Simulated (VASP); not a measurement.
# CsBr (Pm-3m) in VASP: a series of runs

The runs below take CsBr through single point, with PBE.

All numbers are computed with VASP 6.6.1; they aren't measurements. Logs are shortened: lines on timing, memory, paths and dates and some standing lists are left out, and cuts for length are marked.

## Step 1: The cell of the first run

Symmetry: Pm-3m, No. 221, cubic system. Conventional cell: a = 4.300 Å, b = 4.300 Å, c = 4.300 Å, α = 90.00°, β = 90.00°, γ = 90.00°. Within 4.9 Å of Cs (site symmetry m-3m) lie 8 Br at 3.72 Å and 6 Cs at 4.30 Å. Br (site symmetry m-3m) has 8 Cs at 3.72 Å and 6 Br at 4.30 Å within 4.9 Å.

## Step 2: Single point, PBE (volume scaled by 0.94)

Input file INCAR:

```
SYSTEM = CsBr
PREC = Accurate ; ENCUT = 500
EDIFF = 1E-6 ; ISMEAR = 0
SIGMA = 0.02 ; LREAL = .FALSE.
LASPH = .TRUE. ; NELM = 120
ALGO = Normal ; ISIF = 2
LWAVE = .FALSE. ; LCHARG = .FALSE.
GGA = PE ; NBANDS = 15
GGA_COMPAT = .FALSE.
```

Input file KPOINTS:

```
Automatic mesh
0
G
  6 6 6
  0 0 0
```

Input file POSCAR:

```
CsBr
1.0
    4.2997073633      0.0000000000      0.0000000000
    0.0000000000      4.2997073633      0.0000000000
    0.0000000000      0.0000000000      4.2997073633
Cs Br
1 1
Direct
    0.0000000000      0.0000000000      0.0000000000
    0.5000000000      0.5000000000      0.5000000000
```

Potentials or basis: VASP PAW PBE potentials, release 64 (Cs_sv, Br).

Started as:

```console
$ cat potpaw_PBE.64/Cs_sv/POTCAR potpaw_PBE.64/Br/POTCAR > POTCAR
$ mpirun -np 1 vasp_std > vasp.out
```

OUTCAR:

```text
SYSTEM = CsBr
   PREC = Accurate
   ENCUT = 500
   EDIFF = 1E-6
   ISMEAR = 0
   LREAL = .FALSE.
   LASPH = .TRUE.
   NELM = 120
   ISIF = 2
   GGA = PE

 ion  position               nearest neighbor table
   1  0.000  0.000  0.000-
   2  0.500  0.500  0.500-

  LATTYP: Found a simple cubic cell.
 ALAT       =     4.2997073633

  Lattice vectors:

 A1 = (   4.2997073633,   0.0000000000,   0.0000000000)
 A2 = (   0.0000000000,   4.2997073633,   0.0000000000)
 A3 = (   0.0000000000,   0.0000000000,   4.2997073633)

Analysis of symmetry for initial positions (statically):
=====================================================================
 Subroutine PRICEL returns:
 Original cell was already a primitive cell.

 Routine SETGRP: Setting up the symmetry group for a
 simple cubic supercell.

 Subroutine GETGRP returns: Found 48 space group operations
 (whereof 48 operations were pure point group operations)
 out of a pool of 48 trial point group operations.

The static configuration has the point symmetry O_h .

Analysis of symmetry for dynamics (positions and initial velocities):
=====================================================================
 Subroutine PRICEL returns:
 Original cell was already a primitive cell.

 Routine SETGRP: Setting up the symmetry group for a
 simple cubic supercell.

 Subroutine GETGRP returns: Found 48 space group operations
 (whereof 48 operations were pure point group operations)
 out of a pool of 48 trial point group operations.

The dynamic configuration has the point symmetry O_h .

 Subroutine INISYM returns: Found 48 space group operations
 (whereof 48 operations are pure point group operations),
 and found     1 'primitive' translations

----------------------------------------------------------------------------------------

                                     Primitive cell

  volume of cell :      79.4908

  direct lattice vectors                    reciprocal lattice vectors
     4.299707363  0.000000000  0.000000000     0.232573967  0.000000000  0.000000000
     0.000000000  4.299707363  0.000000000     0.000000000  0.232573967  0.000000000
     0.000000000  0.000000000  4.299707363     0.000000000  0.000000000  0.232573967

  length of vectors
     4.299707363  4.299707363  4.299707363     0.232573967  0.232573967  0.232573967

  position of ions in fractional coordinates (direct lattice)
     0.000000000  0.000000000  0.000000000
     0.500000000  0.500000000  0.500000000

  ion indices of the primitive-cell ions
   primitive index   ion index
                 1           1
                 2           2

----------------------------------------------------------------------------------------

 KPOINTS: Automatic mesh

Automatic generation of k-mesh.
 Grid dimensions read from file:
 generate k-points for:    6    6    6

 Generating k-lattice:

  Cartesian coordinates                     Fractional coordinates (reciprocal lattice)
     0.038762328  0.000000000  0.000000000     0.166666667  0.000000000  0.000000000
     0.000000000  0.038762328  0.000000000     0.000000000  0.166666667  0.000000000
     0.000000000  0.000000000  0.038762328     0.000000000  0.000000000  0.166666667

  Length of vectors
     0.038762328  0.038762328  0.038762328

  Shift w.r.t. Gamma in fractional coordinates (k-lattice)
     0.000000000  0.000000000  0.000000000

 Subroutine IBZKPT returns following result:
 ===========================================

 Found     20 irreducible k-points:

 Following reciprocal coordinates:
            Coordinates               Weight
  0.000000  0.000000  0.000000      1.000000
  0.166667  0.000000  0.000000      6.000000
  0.333333  0.000000  0.000000      6.000000
  0.500000  0.000000  0.000000      3.000000
  0.166667  0.166667  0.000000     12.000000
  0.333333  0.166667  0.000000     24.000000
[... 12 lines left out ...]
  0.500000  0.500000  0.333333      6.000000
  0.500000  0.500000  0.500000      1.000000
   k-points           NKPTS =     20   k-points in BZ     NKDIM =     20   number of bands    NBANDS=     15
   number of dos      NEDOS =    301   number of ions     NIONS =      2
   total plane-waves  NPLWV =  32768
   dimension x,y,z NGX =    32 NGY =   32 NGZ =   32
   dimension x,y,z NGXF=    64 NGYF=   64 NGZF=   64
   ions per type =               1   1
   NGX,Y,Z   is equivalent  to a cutoff of  12.37, 12.37, 12.37 a.u.
   NGXF,Y,Z  is equivalent  to a cutoff of  24.75, 24.75, 24.75 a.u.
 SYSTEM =  CsBr
   PREC   = accura    normal or accurate (medium, high low for compatibility)
   ISTART =      0    job   : 0-new  1-cont  2-samecut
   ICHARG =      2    charge: 1-file 2-atom 10-const
   ISPIN  =      1    spin polarized calculation?
   LNONCOLLINEAR =      F non collinear calculations
   LSORBIT =      F    spin-orbit coupling
   LASPH  =      T    aspherical Exc in radial PAW
   ENCUT  =  500.0 eV  36.75 Ry    6.06 a.u.   7.84  7.84  7.84*2*pi/ulx,y,z
   NELM   =    120;   NELMIN=  2; NELMDL= -5     # of ELM steps
   EDIFF  = 0.1E-05   stopping-criterion for ELM
   LREAL  =      F    real-space projection
   EDIFFG = 0.1E-04   stopping-criterion for IOM
   NSW    =      0    number of steps for IOM
   IBRION =     -1    ionic relax: 0-MD 1-quasi-New 2-CG
   NFREE  =      0    steps in history (QN), initial steepest desc. (CG)
   ISIF   =      2    stress and relaxation
   ISYM   =      2    0-nonsym 1-usesym 2-fastsym
   POTIM  = 0.5000    time-step for ionic-motion
   TEBEG  =    0.0;   TEEND  =   0.0 temperature during run
   PSTRESS=    0.0 pullay stress
   NELECT =      16.0000    total number of electrons
   NUPDOWN=      -1.0000    fix difference up-down
   EMIN   =  10.00;   EMAX   =-10.00  energy-range for DOS
   EFERMI =   0.00;   METHOD = LEGACY
   ISMEAR =     0;   SIGMA  =   0.02  broadening in eV -4-tet -1-fermi 0-gaus
   EFERMI_NEDOS =   21; number of points for ismear=-14 and -15
   IALGO  =     38    algorithm
   IMIX   =      4    mixing-type and parameters
     AMIX     =   0.40;   BMIX     =  1.00
     AMIX_MAG =   1.60;   BMIX_MAG =  1.00
  volume/ion in A,a.u.               =      39.75       268.22
  Fermi-wavevector in a.u.,A,eV,Ry     =   0.959421  1.813043 12.524011  0.920489
  Thomas-Fermi vector in A             =   2.088616
   LORBIT       =      0    0 simple, 1 ext, 2 COOP (PROOUT), +10 PAW based schemes
   GGA     = PE    functional components
   LHFCALC =     F    Hartree Fock is set to
   AEXX    =    0.0000 exact exchange contribution
   IVDW    =     0    specifies the selected vdW correction
   LEPSILON=     F    determine dielectric tensor
   LRPA    =     F    only Hartree local field effects (RPA)
 non-spin polarized calculation
 Gauss-broadening in eV      SIGMA  =   0.02
  energy-cutoff  :      500.00
  volume of cell :       79.49
 maximum number of plane-waves:      2040
 NGX is ok and might be reduce to    32
   NGX = 15   NGY = 15   NGZ = 15

 number of electron      16.0000000 magnetization

 Free energy of the ion-electron system (eV)
  ---------------------------------------------------
  ext. energy  EPLUGINS =         0.00000000
  ---------------------------------------------------
  free energy    TOTEN  =        -6.00938595 eV

  energy without entropy =       -6.00938595  energy(sigma->0) =       -6.00938595

 E-fermi :  -0.2055     XC(G=0):  -8.0319

 val. band max:       -0.3449191349   @ k =   0.5000   0.5000   0.0000
 cond. band min:       4.1352786668   @ k =   0.0000   0.0000   0.0000
 fundamental gap:      4.4801978016
 Fermi energy:        -0.2054555762

 k-point     1 :       0.0000    0.0000    0.0000
  band No.  band energies     occupation
      1     -20.1359      2.00000
      2     -12.7012      2.00000
      3      -6.7330      2.00000
      4      -6.7330      2.00000
      5      -6.7330      2.00000
      6      -0.3480      2.00000
      7      -0.3480      2.00000
      8      -0.3480      2.00000
      9       4.1353      0.00000
     10       4.5781      0.00000
     11       4.5781      0.00000
     12       8.7477      0.00000
     13       8.7477      0.00000
     14       8.7477      0.00000
     15      11.7102      0.00000

 k-point     2 :       0.1667    0.0000    0.0000
  band No.  band energies     occupation
      1     -20.1231      2.00000
      2     -12.7043      2.00000
      3      -6.8362      2.00000
      4      -6.7079      2.00000
      5      -6.7079      2.00000
      6      -0.7521      2.00000
      7      -0.3973      2.00000
      8      -0.3973      2.00000
      9       4.7544      0.00000
     10       4.7830      0.00000
     11       5.1779      0.00000
     12       8.6023      0.00000
     13       8.6023      0.00000
     14       8.8876      0.00000
     15      10.3522      0.00000

 k-point     3 :       0.3333    0.0000    0.0000
  band No.  band energies     occupation
      1     -20.0973      2.00000
      2     -12.7122      2.00000
      3      -7.0235      2.00000
      4      -6.6565      2.00000
      5      -6.6565      2.00000
      6      -1.3865      2.00000
      7      -0.4995      2.00000
      8      -0.4995      2.00000
      9       5.2204      0.00000
     10       6.1119      0.00000
     11       6.5405      0.00000
     12       8.4807      0.00000
     13       8.4807      0.00000
     14       8.7405      0.00000
     15       9.2311      0.00000

 k-point     4 :       0.5000    0.0000    0.0000
  band No.  band energies     occupation
      1     -20.0843      2.00000
      2     -12.7170      2.00000
      3      -7.1084      2.00000
      4      -6.6302      2.00000
      5      -6.6302      2.00000
      6      -1.6530      2.00000
      7      -0.5523      2.00000
      8      -0.5523      2.00000
      9       5.5781      0.00000
     10       6.9153      0.00000
     11       7.3707      0.00000
     12       7.9836      0.00000
     13       8.5076      0.00000
     14       8.5076      0.00000
     15       9.4567      0.00000
[... 235 lines left out ...]
 k-point    18 :       0.5000    0.3333    0.3333
  band No.  band energies     occupation
      1     -20.0194      2.00000
      2     -12.5666      2.00000
      3      -7.1942      2.00000
      4      -7.0632      2.00000
      5      -7.0111      2.00000
      6      -1.2956      2.00000
      7      -1.2833      2.00000
      8      -1.0158      2.00000
      9       6.6227      0.00000
     10       6.8277      0.00000
     11       7.5446      0.00000
     12       7.7835      0.00000
     13       8.4588      0.00000
     14       9.2581      0.00000
     15      11.1086      0.00000

 k-point    19 :       0.5000    0.5000    0.3333
  band No.  band energies     occupation
      1     -20.0087      2.00000
      2     -12.5446      2.00000
      3      -7.1747      2.00000
      4      -7.1747      2.00000
      5      -6.9966      2.00000
      6      -1.3605      2.00000
      7      -1.3605      2.00000
      8      -1.2633      2.00000
      9       7.1912      0.00000
     10       7.2978      0.00000
     11       7.4673      0.00000
     12       7.4673      0.00000
     13       9.4583      0.00000
     14       9.4583      0.00000
     15      10.8897      0.00000

 k-point    20 :       0.5000    0.5000    0.5000
  band No.  band energies     occupation
      1     -19.9982      2.00000
      2     -12.5253      2.00000
      3      -7.1279      2.00000
      4      -7.1279      2.00000
      5      -7.1279      2.00000
      6      -1.5043      2.00000
      7      -1.5043      2.00000
      8      -1.5043      2.00000
      9       7.9363      0.00000
     10       7.9363      0.00000
     11       7.9363      0.00000
     12       8.7875      0.00000
     13       8.7875      0.00000
     14       8.7875      0.00000
     15      10.9408      0.00000

------------------------ aborting loop because EDIFF is reached ----------------------------------------

  FORCE on cell =-STRESS in cart. coord.  units (eV):
  Direction    XX          YY          ZZ          XY          YZ          ZX
  --------------------------------------------------------------------------------------
  -------------------------------------------------------------------------------------
  Total        0.4638658      0.4638658      0.4638658     -0.0000000     -0.0000000     -0.0000000
  in kB        9.3494547      9.3494547      9.3494547     -0.0000000     -0.0000000     -0.0000000
  external PRESSURE =       9.3494547 kB  Pullay stress =       0.0000000 kB

 VOLUME and BASIS-vectors are now :
 -----------------------------------------------------------------------------
  energy-cutoff  :      500.00
  volume of cell :       79.49
      direct lattice vectors                 reciprocal lattice vectors
     4.299707363  0.000000000  0.000000000     0.232573967  0.000000000  0.000000000
     0.000000000  4.299707363  0.000000000     0.000000000  0.232573967  0.000000000
     0.000000000  0.000000000  4.299707363     0.000000000  0.000000000  0.232573967

 POSITION                                       TOTAL-FORCE (eV/Angst)
 -----------------------------------------------------------------------------------
      0.00000      0.00000      0.00000         0.000000      0.000000      0.000000
      2.14985      2.14985      2.14985         0.000000      0.000000      0.000000
 -----------------------------------------------------------------------------------
    total drift:                                0.000000      0.000000     -0.000000

  FREE ENERGIE OF THE ION-ELECTRON SYSTEM (eV)
  ---------------------------------------------------
  free  energy   TOTEN  =        -6.0093859549 eV

  energy  without entropy=       -6.0093859549  energy(sigma->0) =       -6.00938595
```

It took 7.7 s on 1 thread of Intel Xeon 6975P-C (Granite Rapids), shared host; peak memory 0.18 GiB.

What came out:

```
Free energy            : -6.0094 eV
Pressure               : 0.9 GPa
Band gap on the k mesh : 4.48 eV, indirect (the least direct gap lies 3.1 meV higher)
```

Levels at points of the mesh, in eV from the valence-band top:
```csv
k point,band 4,band 5,band 6,band 7,band 8,band 9,band 10,band 11,band 12,band 13
"(0.00, 0.00, 0.00)",-6.39,-6.39,0.00,0.00,0.00,4.48,4.92,4.92,9.09,9.09
"(0.50, 0.00, 0.00)",-6.29,-6.29,-1.31,-0.21,-0.21,5.92,7.26,7.72,8.33,8.85
"(0.50, 0.50, 0.00)",-6.96,-6.22,-0.57,-0.57,0.00,5.26,5.50,7.22,7.22,11.08
"(0.50, 0.50, 0.50)",-6.78,-6.78,-1.16,-1.16,-1.16,8.28,8.28,8.28,9.13,9.13
```

Caveat: spin-orbit coupling is left out, which moves the levels of the heavy elements.

## Step 3: Single point, PBE (volume scaled by 0.97)

Input file INCAR:

```
PREC = Accurate ; ENCUT = 500
EDIFF = 1E-6 ; ISMEAR = 0
SIGMA = 0.02 ; LREAL = False
LASPH = True ; NELM = 120
ALGO = Normal ; ISIF = 2
LWAVE = False ; LCHARG = False
GGA = PE ; NBANDS = 15
GGA_COMPAT = False
```

Input file KPOINTS:

```
regular mesh
0
Gamma
  6 6 6
```

Input file POSCAR:

```
CsBr
1.0
    4.3449707671      0.0000000000      0.0000000000
    0.0000000000      4.3449707671      0.0000000000
    0.0000000000      0.0000000000      4.3449707671
Cs Br
1 1
Direct
    0.0000000000      0.0000000000      0.0000000000
    0.5000000000      0.5000000000      0.5000000000
```

Potentials or basis: VASP PAW PBE potentials, release 64 (Cs_sv, Br).

Started as:

```console
$ cat potpaw_PBE.64/Cs_sv/POTCAR potpaw_PBE.64/Br/POTCAR > POTCAR
$ mpirun -np 1 vasp_std > vasp.out
```

Run time: 7.6 s. Hardware: 1 thread of Intel Xeon 6975P-C (Granite Rapids), shared host; peak memory 0.18 GiB.

Results (log left out):

```yaml
Free_energy: -6.0204 eV
Pressure: 0.5 GPa
Band_gap_on_the_k_mesh: 4.36 eV, indirect (least direct gap 4.37 eV)
```

Levels at points of the mesh, in eV from the valence-band top:
```
           k point  band 4  band 5  band 6  band 7  band 8  band 9  band 10  band 11  band 12  band 13
(0.00, 0.00, 0.00)   -6.45   -6.45   -0.01   -0.01   -0.01    4.36     4.95     4.95     8.99     8.99
(0.50, 0.00, 0.00)   -6.36   -6.36   -1.25   -0.19   -0.19    5.91     7.10     7.53     8.32     8.72
(0.50, 0.50, 0.00)   -6.98   -6.30   -0.57   -0.57    0.00    5.23     5.47     7.18     7.18    10.81
(0.50, 0.50, 0.50)   -6.82   -6.82   -1.09   -1.09   -1.09    8.13     8.13     8.13     8.97     8.97
```

Caveat: spin-orbit coupling is left out, which moves the levels of the heavy elements. A k mesh can miss the band edges.
